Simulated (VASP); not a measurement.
# TaWSeS3 (an interface model) in VASP: single point with LDA

Aim: the single point of TaWSeS3 (an interface model) with LDA.

Everything below comes from runs of VASP 6.6.1. Logs are shortened: lines on timing, memory, paths and dates and some standing lists are left out, and cuts for length are marked.

### 1 The cell of the first run

The cell holds layers of an interface, 6 atoms: a = 3.230 Å, b = 3.230 Å, c = 24.320 Å, α = 90.00°, β = 90.00°, γ = 120.00°.

### 2 Single point, LDA

INCAR reads:

```
SYSTEM = TaWSeS3
PREC = Accurate
ENCUT = 400
EDIFF = 1E-6
ISMEAR = 0
SIGMA = 0.04
LREAL = .FALSE.
LASPH = .TRUE.
NELM = 120
ALGO = Normal
ISIF = 2
LWAVE = .FALSE.
LCHARG = .FALSE.
LDIPOL = .TRUE.
IDIPOL = 3
DIPOL = 0.5 0.5 0.499
GGA = CA
NBANDS = 34
GGA_COMPAT = .FALSE.
NELMDL = -8
```

KPOINTS reads:

```
Automatic mesh
0
G
  12 12 1
  0 0 0
```

POSCAR reads:

```
TaWSeS3
1.0
    3.2296401448      0.0000000000      0.0000000000
   -1.6148200724      2.7969504105      0.0000000000
    0.0000000000      0.0000000000     24.3200000000
S Ta W Se
3 1 1 1
Direct
    0.6666666667      0.3333333333      0.3132686921
    0.6666666667      0.3333333333      0.4421037084
    0.0000000000      0.0000000000      0.5552389148
    0.3333333333      0.6666666667      0.3779307606
    0.3333333333      0.6666666667      0.6171962447
    0.0000000000      0.0000000000      0.6864491793
```

Potentials or basis: VASP PAW LDA potentials, release 64 (S, Ta_pv, W_sv, Se).

The run is started by

```console
$ cat potpaw_LDA.64/S/POTCAR potpaw_LDA.64/Ta_pv/POTCAR potpaw_LDA.64/W_sv/POTCAR potpaw_LDA.64/Se/POTCAR > POTCAR
$ mpirun -np 1 vasp_std > vasp.out
```

OUTCAR:

```text
SYSTEM = TaWSeS3
   PREC = Accurate
   ENCUT = 400
   EDIFF = 1E-6
   ISMEAR = 0
   LREAL = .FALSE.
   LASPH = .TRUE.
   NELM = 120
   ISIF = 2
   GGA = CA
   NELMDL = -8

 ion  position               nearest neighbor table
   1  0.667  0.333  0.313-   4 2.44   4 2.44   4 2.44
   2  0.667  0.333  0.442-   4 2.43   4 2.43   4 2.43
   3  0.000  0.000  0.555-   5 2.40   5 2.40   5 2.40
   4  0.333  0.667  0.378-   2 2.43   2 2.43   2 2.43   1 2.44   1 2.44   1 2.44
   5  0.333  0.667  0.617-   3 2.40   3 2.40   3 2.40   6 2.51   6 2.51   6 2.51
   6  0.000  0.000  0.686-   5 2.51   5 2.51   5 2.51

  LATTYP: Found a hexagonal cell.
 ALAT       =     3.2296401448
 C/A-ratio  =     7.5302507120

  Lattice vectors:

 A1 = (   3.2296401448,   0.0000000000,   0.0000000000)
 A2 = (  -1.6148200724,   2.7969504105,   0.0000000000)
 A3 = (   0.0000000000,   0.0000000000,  24.3200000000)

Analysis of symmetry for initial positions (statically):
=====================================================================
 Subroutine PRICEL returns:
 Original cell was already a primitive cell.

 Routine SETGRP: Setting up the symmetry group for a
 hexagonal supercell.

 Subroutine GETGRP returns: Found  6 space group operations
 (whereof  6 operations were pure point group operations)
 out of a pool of 24 trial point group operations.

The static configuration has the point symmetry C_3v.

Analysis of symmetry for dynamics (positions and initial velocities):
=====================================================================
 Subroutine PRICEL returns:
 Original cell was already a primitive cell.

 Routine SETGRP: Setting up the symmetry group for a
 hexagonal supercell.

 Subroutine GETGRP returns: Found  6 space group operations
 (whereof  6 operations were pure point group operations)
 out of a pool of 24 trial point group operations.

The dynamic configuration has the point symmetry C_3v.

 Subroutine INISYM returns: Found  6 space group operations
 (whereof  6 operations are pure point group operations),
 and found     1 'primitive' translations

----------------------------------------------------------------------------------------

                                     Primitive cell

  volume of cell :     219.6860

  direct lattice vectors                    reciprocal lattice vectors
     3.229640145  0.000000000  0.000000000     0.309632019  0.178766130  0.000000000
[... 97 lines left out ...]
   TEBEG  =    0.0;   TEEND  =   0.0 temperature during run
   PSTRESS=    0.0 pullay stress
   NELECT =      49.0000    total number of electrons
   NUPDOWN=      -1.0000    fix difference up-down
   EMIN   =  10.00;   EMAX   =-10.00  energy-range for DOS
   EFERMI =   0.00;   METHOD = LEGACY
   ISMEAR =     0;   SIGMA  =   0.04  broadening in eV -4-tet -1-fermi 0-gaus
   EFERMI_NEDOS =   21; number of points for ismear=-14 and -15
   IALGO  =     38    algorithm
   IMIX   =      4    mixing-type and parameters
     AMIX     =   0.40;   BMIX     =  1.00
     AMIX_MAG =   1.60;   BMIX_MAG =  1.00
  volume/ion in A,a.u.               =      36.61       247.09
  Fermi-wavevector in a.u.,A,eV,Ry     =   0.992825  1.876167 13.411283  0.985701
  Thomas-Fermi vector in A             =   2.124664
   LORBIT       =      0    0 simple, 1 ext, 2 COOP (PROOUT), +10 PAW based schemes
   GGA     = CA    functional components
   LHFCALC =     F    Hartree Fock is set to
   AEXX    =    0.0000 exact exchange contribution
   IVDW    =     0    specifies the selected vdW correction
   LEPSILON=     F    determine dielectric tensor
   LRPA    =     F    only Hartree local field effects (RPA)
 non-spin polarized calculation
 Gauss-broadening in eV      SIGMA  =   0.04
  energy-cutoff  :      400.00
  volume of cell :      219.69
 maximum number of plane-waves:      4017
 NGX is ok and might be reduce to    24
   NGX = 11   NGY = 11   NGZ = 79

 dipolmoment           0.000000      0.000000      0.003547 electrons x Angstroem

 number of electron      49.0000009 magnetization

 dipolmoment           0.000000      0.000000     -0.056965 electrons x Angstroem

 Free energy of the ion-electron system (eV)
  ---------------------------------------------------
  ext. energy  EPLUGINS =         0.00000000
  ---------------------------------------------------
  free energy    TOTEN  =       -50.63781826 eV

  energy without entropy =      -50.63605744  energy(sigma->0) =      -50.63693785

 E-fermi :   0.1731     XC(G=0):  -6.0561

 val. band max:        0.1508151948   @ k =   0.2500  -0.0000   0.0000
 cond. band min:       0.2860377045   @ k =   0.3333   0.1667   0.0000
 fundamental gap:      0.1352225096
 Fermi energy:         0.1730607418

 k-point     1 :       0.0000    0.0000    0.0000
  band No.  band energies     occupation
      1     -73.6266      2.00000
      2     -38.1564      2.00000
      3     -37.9981      2.00000
      4     -37.9981      2.00000
      5     -33.9037      2.00000
      6     -33.7162      2.00000
[... 692 lines left out ...]
     33       5.8684      0.00000
     34       6.5289      0.00000

------------------------ aborting loop because EDIFF is reached ----------------------------------------

 vacuum level on the upper side and lower side of the slab       (xc-potential included)        -1.007         0.104

  FORCE on cell =-STRESS in cart. coord.  units (eV):
  Direction    XX          YY          ZZ          XY          YZ          ZX
  --------------------------------------------------------------------------------------
  -------------------------------------------------------------------------------------
  Total        0.3552678      0.3552678      0.3277956     -0.0000000      0.0000000      0.0000000
  in kB        2.5909794      2.5909794      2.3906238     -0.0000000      0.0000000      0.0000000
  external PRESSURE =       2.5241942 kB  Pullay stress =       0.0000000 kB

 VOLUME and BASIS-vectors are now :
 -----------------------------------------------------------------------------
  energy-cutoff  :      400.00
  volume of cell :      219.69
      direct lattice vectors                 reciprocal lattice vectors
     3.229640145  0.000000000  0.000000000     0.309632019  0.178766130  0.000000000
    -1.614820072  2.796950411  0.000000000     0.000000000  0.357532260  0.000000000
     0.000000000  0.000000000 24.320000000     0.000000000  0.000000000  0.041118421

 POSITION                                       TOTAL-FORCE (eV/Angst)
 -----------------------------------------------------------------------------------
      1.61482      0.93232      7.61869         0.000000      0.000000     -0.045702
      1.61482      0.93232     10.75196         0.000000      0.000000      0.042632
      0.00000      0.00000     13.50341        -0.000000     -0.000000     -0.046033
     -0.00000      1.86463      9.19128        -0.000000      0.000000      0.000763
     -0.00000      1.86463     15.01021         0.000000     -0.000000     -0.054495
      0.00000      0.00000     16.69444        -0.000000     -0.000000      0.102835
 -----------------------------------------------------------------------------------
    total drift:                                0.000000      0.000000     -0.001911

  FREE ENERGIE OF THE ION-ELECTRON SYSTEM (eV)
  ---------------------------------------------------
  free  energy   TOTEN  =       -50.6378182630 eV

  energy  without entropy=      -50.6360574365  energy(sigma->0) =      -50.63693785

 vacuum level on the upper side and lower side of the slab         4.818         5.958
```

OSZICAR:

```text
N       E                     dE             d eps       ncg     rms          rms(c)
DAV:   1     0.354109453464E+03    0.35411E+03   -0.21978E+04  1484   0.101E+03
DAV:   2    -0.277130643835E+02   -0.38182E+03   -0.36947E+03  1666   0.284E+02
DAV:   3    -0.526046837796E+02   -0.24892E+02   -0.24393E+02  1662   0.707E+01
[... 32 lines left out ...]
DAV:  36    -0.506378995653E+02    0.32496E-05   -0.16752E-06  1146   0.675E-03    0.457E-02
DAV:  37    -0.506378726341E+02    0.26931E-04   -0.26281E-06  1366   0.195E-02    0.435E-02
DAV:  38    -0.506378076232E+02    0.65011E-04   -0.11165E-04  1646   0.133E-01    0.343E-02
DAV:  39    -0.506378180399E+02   -0.10417E-04   -0.53318E-05  1478   0.284E-02    0.252E-02
DAV:  40    -0.506378182630E+02   -0.22309E-06   -0.22135E-06  1420   0.621E-03
   1 F= -.50637818E+02 E0= -.50636938E+02  d E =-.176083E-02
```

It took 5 min on 1 thread of Intel Xeon (Emerald Rapids), shared host; peak memory 0.3 GiB.

What came out:

* Free energy: -50.6378 eV
* Largest force: 0.103 eV/Å
* Band gap on the k mesh: zero (an odd number of electrons rules out a gap without spin polarisation)

Forces on the atoms (eV/Å):
```
S    0.000  0.000 -0.046
S    0.000  0.000  0.043
S    0.000  0.000 -0.046
Ta   0.000  0.000  0.001
W    0.000  0.000 -0.054
Se   0.000  0.000  0.103
```

Caveat: spin-orbit coupling is left out, which moves the levels of the heavy elements; an odd number of electrons without spin polarisation forces a metal; a magnetic or distorted state may lie lower.

The gap in the log of VASP goes by the Fermi energy; the results here count the filled bands.